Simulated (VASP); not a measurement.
SiTe2: single point with PBE

System: SiTe2, a slab with vacuum.

```xyz
3
Lattice="3.8016 0.0000 0.0000 -1.9008 3.2923 0.0000 0.0000 0.0000 29.9048" Properties=species:S:1:pos:R:3 pbc="T T T"
Si    0.0000    0.0000    9.0000
Te    0.0000    2.1949   10.5997
Te    1.9008    1.0974    7.4003
```

* Program: VASP 6.6.1
* Task: single point
* Functional: PBE
* Potentials or basis: VASP PAW PBE potentials, release 64 (Si, Te)
* Cutoff: 400 eV
* k mesh: 6 × 6 × 1
* Occupations: fermi-dirac, width 0.02 eV
* Spin: no spin polarisation

```yaml
Largest_force: 0.229 eV/Å
Band_gap_on_the_k_mesh: zero (bands 8 and 9 overlap by 0.60 eV)
```

Forces on the atoms (eV/Å):
```
Si   0.000  0.000  0.000
Te   0.000  0.000  0.229
Te   0.000  0.000 -0.229
```

Levels at points of the mesh, in eV from the Fermi level:
```csv
k point,band 4,band 5,band 6,band 7,band 8,band 9,band 10,band 11,band 12,band 13
"(0.00, 0.00, 0.00)",-1.89,-0.77,-0.77,-0.17,-0.17,1.16,2.86,3.14,3.14,4.03
"(0.50, 0.00, 0.00)",-5.46,-3.00,-2.94,-1.47,-0.64,-0.57,2.82,3.65,4.24,4.40
```

Wall time 90 s on 1 thread of Intel Xeon 8481C, with other jobs on the host, peak memory 0.38 GiB.

Caveat: spin-orbit coupling is left out, which moves the levels of the heavy elements.
